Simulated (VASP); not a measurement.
The system is Ti2AlC.

```
Ti Al C
1.0
     3.05745    0.00000    0.00000
    -1.52872    2.64783    0.00000
     0.00000    0.00000   13.68598
Ti Al C
4 2 2
Direct
  0.33333 0.66667 0.08401
  0.66667 0.33333 0.58401
  0.66667 0.33333 0.91599
  0.33333 0.66667 0.41599
  0.33333 0.66667 0.75000
  0.66667 0.33333 0.25000
  0.00000 0.00000 0.00000
  0.00000 0.00000 0.50000
```

Base run:

```yaml
Program: VASP 6.6.1
Functional: LDA
Potentials_or_basis: VASP PAW LDA potentials, release 64 (Ti_sv, Al, C)
Cutoff: 520 eV
k_mesh: 12 × 12 × 3
Occupations: fermi-dirac, width 0.05 eV
Spin: no spin polarisation
```

Its results: band gap on the k mesh zero (bands 31 and 32 overlap by 1.65 eV); pressure -6.8 GPa; largest force 0.518 eV/Å.

**Question.** The run is repeated on the same cell with these changes: functional from LDA to r2SCAN; potentials or basis from VASP PAW LDA potentials, release 64 (Ti_sv, Al, C) to VASP PAW PBE potentials, release 64 (Ti_sv, Al, C); cutoff from 520 eV to 580 eV. What comes out?

**Answer.** Band gap on the k mesh zero (bands 31 and 32 overlap by 2.02 eV); pressure 0.2 GPa; largest force 0.053 eV/Å.

Caveats: the cell stands under tension (at least some runs); the PAW data sets were made with another functional, which shifts forces and pressure a little (at least some runs).

Time and hardware: of two timed runs behind this (inputs of 8 atoms), the shorter took 6.8 min of wall time and the longer 31 min, on one MPI rank of virtual AMD Turin. Launch command: `mpirun -np 1 vasp_std > vasp.out`. The hosts were shared with other jobs, which can slow a run.
